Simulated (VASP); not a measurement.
# CdTe (R3m) in VASP: single point with PBE

Aim: the single point of CdTe with PBE.

Everything below comes from runs of VASP 6.6.1. Logs are shortened: lines on timing, memory, paths and dates and some standing lists are left out, and cuts for length are marked.

**1. The cell of the first run**

It takes space group R3m (No. 160, trigonal). The conventional cell has a = 4.644 Å, b = 4.644 Å, c = 10.578 Å, α = 90.00°, β = 90.00°, γ = 120.00°. Cd (site symmetry 3m) has 4 Te at 2.64 to 2.82 Å within 3.5 Å. Within 3.5 Å of Te (site symmetry 3m) lie 4 Cd at 2.64 to 2.82 Å.

**2. Single point, PBE**

File INCAR:

```
SYSTEM = CdTe
PREC = Accurate
ENCUT = 500
EDIFF = 1E-6
ISMEAR = 0
SIGMA = 0.05
LREAL = .FALSE.
LASPH = .TRUE.
NELM = 120
ALGO = Normal
ISIF = 2
LWAVE = .FALSE.
LCHARG = .FALSE.
GGA = PE
NBANDS = 16
GGA_COMPAT = .FALSE.
```

File KPOINTS:

```
Automatic mesh
0
G
  8 8 8
  0 0 0
```

File POSCAR:

```
CdTe
1.0
   -0.1532288346      3.1302461934      3.1302461934
    3.1302461934     -0.1532288346      3.1302461934
    3.1302461934      3.1302461934     -0.1532288346
Cd Te
1 1
Direct
    0.0000000000      0.0000000000      0.0000000000
    0.7500000000      0.7500000000      0.7500000000
```

Potentials or basis: VASP PAW PBE potentials, release 64 (Cd, Te).

On the command line:

```
> cat potpaw_PBE.64/Cd/POTCAR potpaw_PBE.64/Te/POTCAR > POTCAR
> mpirun -np 1 vasp_std > vasp.out
```

OUTCAR:

```text
SYSTEM = CdTe
   PREC = Accurate
   ENCUT = 500
   EDIFF = 1E-6
   ISMEAR = 0
   LREAL = .FALSE.
   LASPH = .TRUE.
   NELM = 120
   ISIF = 2
   GGA = PE

 ion  position               nearest neighbor table
   1  0.000  0.000  0.000-   2 2.64   2 2.82   2 2.82   2 2.82
   2  0.750  0.750  0.750-   1 2.64   1 2.82   1 2.82   1 2.82

  LATTYP: Found a trigonal (rhomboedric) cell.
 ALAT       =     4.4294877287
 COS(alpha) =     0.4505091948

  Lattice vectors:

 A1 = (  -0.1532288346,   3.1302461934,   3.1302461934)
 A2 = (   3.1302461934,  -0.1532288346,   3.1302461934)
 A3 = (   3.1302461934,   3.1302461934,  -0.1532288346)

Analysis of symmetry for initial positions (statically):
=====================================================================
 Subroutine PRICEL returns:
 Original cell was already a primitive cell.

 Routine SETGRP: Setting up the symmetry group for a
 trigonal (rhombohedral) supercell.

 Subroutine GETGRP returns: Found  6 space group operations
 (whereof  6 operations were pure point group operations)
 out of a pool of 12 trial point group operations.

The static configuration has the point symmetry C_3v.

Analysis of symmetry for dynamics (positions and initial velocities):
=====================================================================
 Subroutine PRICEL returns:
 Original cell was already a primitive cell.

 Routine SETGRP: Setting up the symmetry group for a
 trigonal (rhombohedral) supercell.

 Subroutine GETGRP returns: Found  6 space group operations
 (whereof  6 operations were pure point group operations)
 out of a pool of 12 trial point group operations.

The dynamic configuration has the point symmetry C_3v.

 Subroutine INISYM returns: Found  6 space group operations
 (whereof  6 operations are pure point group operations),
 and found     1 'primitive' translations

----------------------------------------------------------------------------------------

                                     Primitive cell

  volume of cell :      65.8437

  direct lattice vectors                    reciprocal lattice vectors
    -0.153228835  3.130246193  3.130246193    -0.148457105  0.156098280  0.156098280
     3.130246193 -0.153228835  3.130246193     0.156098280 -0.148457105  0.156098280
     3.130246193  3.130246193 -0.153228835     0.156098280  0.156098280 -0.148457105

  length of vectors
     4.429487729  4.429487729  4.429487729     0.266031686  0.266031686  0.266031686

[... 79 lines left out ...]
   NELM   =    120;   NELMIN=  2; NELMDL= -5     # of ELM steps
   EDIFF  = 0.1E-05   stopping-criterion for ELM
   LREAL  =      F    real-space projection
   EDIFFG = 0.1E-04   stopping-criterion for IOM
   NSW    =      0    number of steps for IOM
   IBRION =     -1    ionic relax: 0-MD 1-quasi-New 2-CG
   NFREE  =      0    steps in history (QN), initial steepest desc. (CG)
   ISIF   =      2    stress and relaxation
   ISYM   =      2    0-nonsym 1-usesym 2-fastsym
   POTIM  = 0.5000    time-step for ionic-motion
   TEBEG  =    0.0;   TEEND  =   0.0 temperature during run
   PSTRESS=    0.0 pullay stress
   NELECT =      18.0000    total number of electrons
   NUPDOWN=      -1.0000    fix difference up-down
   EMIN   =  10.00;   EMAX   =-10.00  energy-range for DOS
   EFERMI =   0.00;   METHOD = LEGACY
   ISMEAR =     0;   SIGMA  =   0.05  broadening in eV -4-tet -1-fermi 0-gaus
   EFERMI_NEDOS =   21; number of points for ismear=-14 and -15
   IALGO  =     38    algorithm
   IMIX   =      4    mixing-type and parameters
     AMIX     =   0.40;   BMIX     =  1.00
     AMIX_MAG =   1.60;   BMIX_MAG =  1.00
  volume/ion in A,a.u.               =      32.92       222.17
  Fermi-wavevector in a.u.,A,eV,Ry     =   1.062497  2.007828 15.359610  1.128899
  Thomas-Fermi vector in A             =   2.197950
   LORBIT       =      0    0 simple, 1 ext, 2 COOP (PROOUT), +10 PAW based schemes
   GGA     = PE    functional components
   LHFCALC =     F    Hartree Fock is set to
   AEXX    =    0.0000 exact exchange contribution
   IVDW    =     0    specifies the selected vdW correction
   LEPSILON=     F    determine dielectric tensor
   LRPA    =     F    only Hartree local field effects (RPA)
 non-spin polarized calculation
 Gauss-broadening in eV      SIGMA  =   0.05
  energy-cutoff  :      500.00
  volume of cell :       65.84
 maximum number of plane-waves:      1704
   NGX = 17   NGY = 17   NGZ = 17

 number of electron      18.0000009 magnetization

 Free energy of the ion-electron system (eV)
  ---------------------------------------------------
  ext. energy  EPLUGINS =         0.00000000
  ---------------------------------------------------
  free energy    TOTEN  =        -4.65463304 eV

  energy without entropy =       -4.65463304  energy(sigma->0) =       -4.65463304

 E-fermi :   2.9648     XC(G=0):  -8.7308

 val. band max:        2.7290020143   @ k =   0.0000   0.0000   0.0000
 cond. band min:       3.5400323986   @ k =   0.0000   0.0000   0.0000
 fundamental gap:      0.8110303843
 Fermi energy:         2.9647561382

 k-point     1 :       0.0000    0.0000    0.0000
  band No.  band energies     occupation
      1      -8.7355      2.00000
      2      -5.8162      2.00000
      3      -5.7477      2.00000
      4      -5.7477      2.00000
      5      -5.4808      2.00000
      6      -5.4808      2.00000
[... 433 lines left out ...]
      3      -5.6987      2.00000
      4      -5.4978      2.00000
      5      -5.4917      2.00000
      6      -5.4024      2.00000
[... 8 lines left out ...]
     15      12.0328      0.00000
     16      12.7357      0.00000

 [... further k-points ...]

------------------------ aborting loop because EDIFF is reached ----------------------------------------

  FORCE on cell =-STRESS in cart. coord.  units (eV):
  Direction    XX          YY          ZZ          XY          YZ          ZX
  --------------------------------------------------------------------------------------
  -------------------------------------------------------------------------------------
  Total        2.0016130      2.0016130      2.0016130      1.0348579      1.0348579      1.0348579
  in kB       48.7053415     48.7053415     48.7053415     25.1812459     25.1812459     25.1812459
  external PRESSURE =      48.7053415 kB  Pullay stress =       0.0000000 kB

 VOLUME and BASIS-vectors are now :
 -----------------------------------------------------------------------------
  energy-cutoff  :      500.00
  volume of cell :       65.84
      direct lattice vectors                 reciprocal lattice vectors
    -0.153228835  3.130246193  3.130246193    -0.148457105  0.156098280  0.156098280
     3.130246193 -0.153228835  3.130246193     0.156098280 -0.148457105  0.156098280
     3.130246193  3.130246193 -0.153228835     0.156098280  0.156098280 -0.148457105

 POSITION                                       TOTAL-FORCE (eV/Angst)
 -----------------------------------------------------------------------------------
      0.00000      0.00000      0.00000         0.481697      0.481697      0.481697
      4.58045      4.58045      4.58045        -0.481697     -0.481697     -0.481697
 -----------------------------------------------------------------------------------
    total drift:                               -0.000263     -0.000263     -0.000263

  FREE ENERGIE OF THE ION-ELECTRON SYSTEM (eV)
  ---------------------------------------------------
  free  energy   TOTEN  =        -4.6546330352 eV

  energy  without entropy=       -4.6546330352  energy(sigma->0) =       -4.65463304
```

OSZICAR:

```text
N       E                     dE             d eps       ncg     rms          rms(c)
DAV:   1     0.100210204391E+03    0.10021E+03   -0.82585E+03  2112   0.951E+02
DAV:   2    -0.141914261841E+01   -0.10163E+03   -0.96704E+02  2576   0.236E+02
DAV:   3    -0.485845869775E+01   -0.34393E+01   -0.34351E+01  2504   0.452E+01
DAV:   4    -0.489003425811E+01   -0.31576E-01   -0.31574E-01  3208   0.382E+00
DAV:   5    -0.489011563864E+01   -0.81381E-04   -0.81380E-04  2616   0.173E-01    0.621E+00
DAV:   6    -0.466991663691E+01    0.22020E+00   -0.37729E-01  2504   0.764E+00    0.496E+00
DAV:   7    -0.465346195665E+01    0.16455E-01   -0.12050E-01  2544   0.227E+00    0.179E+00
DAV:   8    -0.465425240930E+01   -0.79045E-03   -0.12095E-02  2368   0.128E+00    0.516E-01
DAV:   9    -0.465454553424E+01   -0.29312E-03   -0.10123E-03  2552   0.347E-01    0.122E-01
DAV:  10    -0.465459843090E+01   -0.52897E-04   -0.11900E-04  2624   0.108E-01    0.568E-02
DAV:  11    -0.465463391101E+01   -0.35480E-04   -0.68208E-05  2448   0.591E-02    0.321E-02
DAV:  12    -0.465463289646E+01    0.10145E-05   -0.28526E-06  2472   0.165E-02    0.187E-02
DAV:  13    -0.465463303520E+01   -0.13873E-06   -0.38906E-06  2416   0.113E-02
   1 F= -.46546330E+01 E0= -.46546330E+01  d E =-.121868E-13
```

stdout:

```text
POSCAR found type information on POSCAR CdTe
 POSCAR found :  2 types and       2 ions
 scaLAPACK will be used
 LDA part: xc-table for (Slater+PW92), standard interpolation
 POSCAR, INCAR and KPOINTS ok, starting setup
 FFT: planning ... GRIDC
 FFT: planning ... GRID_SOFT
 FFT: planning ... GRID
 WAVECAR not read
 entering main loop
```

Run time: 48 s. Hardware: 1 thread of Intel Xeon Platinum 8375C at 2.90GHz (Ice Lake), shared host; peak memory 0.22 GiB.

What came out:

```yaml
Free_energy: -4.6546 eV
Pressure: 4.9 GPa
Largest_force: 0.834 eV/Å
Band_gap_on_the_k_mesh: 0.81 eV, direct
```

Forces on the atoms (eV/Å):
```
Cd   0.482  0.482  0.482
Te  -0.482 -0.482 -0.482
```

Stress tensor (GPa, compression positive):
```
4.87 2.52 2.52
2.52 4.87 2.52
2.52 2.52 4.87
```

Levels at points of the mesh, in eV from the valence-band top:
```tsv
k point	band 5	band 6	band 7	band 8	band 9	band 10	band 11	band 12	band 13	band 14
(0.00, 0.00, 0.00)	-8.21	-8.21	-0.14	-0.14	0.00	0.81	4.25	4.25	5.15	7.49
(0.50, 0.00, 0.00)	-8.20	-7.85	-4.68	-0.82	-0.79	1.89	4.92	5.50	7.04	8.58
(0.50, 0.50, 0.00)	-8.18	-7.67	-4.55	-2.24	-1.83	2.28	2.78	8.49	9.14	9.65
(0.50, 0.50, 0.50)	-8.21	-7.75	-4.73	-1.15	-1.15	1.44	4.86	4.86	6.90	9.05
```

Caveat: spin-orbit coupling is left out, which moves the levels of the heavy elements.
